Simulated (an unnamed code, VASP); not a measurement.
BAs: VASP beside the unnamed code

File INCAR:

```
  ALGO = Normal
  EDIFF = 1E-7
  ENCUT = 520
  GGA = PE
  ISIF = 2
  ISMEAR = 0
  LASPH = True
  LCHARG = True
  LELF = True
  LREAL = False
  LVHAR = True
  LWAVE = False
  NBANDS = 26
  NELM = 60
  PREC = Accurate
  SIGMA = 0.1
```

KPOINTS

```
k-points
0
Gamma
  4 4 4
```

Contents of POSCAR:

```
BAs
1.0
   -3.1895333195      3.1895333195      2.7856186197
    3.1895333195     -3.1895333195      2.7856186197
    3.1895333195      3.1895333195     -2.7856186197
B As
4 4
Direct
    0.7500000000      0.2500000000      0.5000000000
    0.2500000000      0.7500000000      0.5000000000
    0.2500000000      0.2500000000      0.0000000000
    0.7500000000      0.7500000000      0.0000000000
    0.6790000000      0.1790000000      0.8580000000
    0.1790000000      0.3210000000      0.5000000000
    0.3210000000      0.8210000000      0.1420000000
    0.8210000000      0.6790000000      0.5000000000
```

Input for the unnamed code:

```yaml
crystal:
  lattice:
    - [-3.1895333195, 3.1895333195, 2.7856186197]
    - [3.1895333195, -3.1895333195, 2.7856186197]
    - [3.1895333195, 3.1895333195, -2.7856186197]
  atoms:
    - { symbol: B, position: [0.75, 0.25, 0.5] }
    - { symbol: B, position: [0.25, 0.75, 0.5] }
    - { symbol: B, position: [0.25, 0.25, 0.0] }
    - { symbol: B, position: [0.75, 0.75, 0.0] }
    - { symbol: As, position: [0.679, 0.179, 0.858] }
    - { symbol: As, position: [0.179, 0.321, 0.5] }
    - { symbol: As, position: [0.321, 0.821, 0.142] }
    - { symbol: As, position: [0.821, 0.679, 0.5] }
basis:
  ecutwfc: 420
kpoints:
  mp_grid: { grid: [4, 4, 4] }
hamiltonian:
  xc: pbe
scf:
  occupations: { method: gaussian, width: 0.1 }
  lower_state_search: "off"
output:
  forces: true
  stress: true
  eigenvalues: true
```

Alike in both runs: task single point; functional PBE; k mesh 4 × 4 × 4; occupations gaussian, width 0.1 eV; no spin polarisation.

|  | VASP | unnamed code |
| --- | --- | --- |
| version | VASP 6.6.1 | unnamed code |
| potentials or method | VASP PAW PBE potentials, release 64 (B, As) | scalar-relativistic, plane waves, PAW |
| plane-wave cutoff (eV) | 520 | 420 |
| valence electrons in the cell | 32 | 72 |

```csv
,VASP,unnamed code,unnamed code less VASP
gap on the k mesh at the Fermi level (eV),none,none,-
pressure (GPa),-2.5,-2.8,-0.24
"traceless stress, the component that is largest in VASP (GPa)",0.85,0.74,-0.113
rms of the force components (eV/Å),0.173,0.188,+0.0151
```

Atom by atom the forces differ by 0.015 eV/Å (rms over components). A gap of «none» marks a metal or a gap that the smearing closes. VASP's potentials hold 32 valence electrons a cell and the unnamed code's 72, so a difference there can come from the potentials and not from the codes.

The k mesh is coarse, so the values compare programs but aren't converged.

Cost of the runs:

- unnamed code: 3.6 s of wall time on 1 thread of an Arm Neoverse V2, started by `dft run input.yaml --threads 1 --pin off --max-ram 2560MiB --backend cpu --events-out ev --progress --plain --runs-dir out`.

Each run was timed once on a shared host, so it is rough. A time includes anything else that the run computed. The unnamed code was a development build.
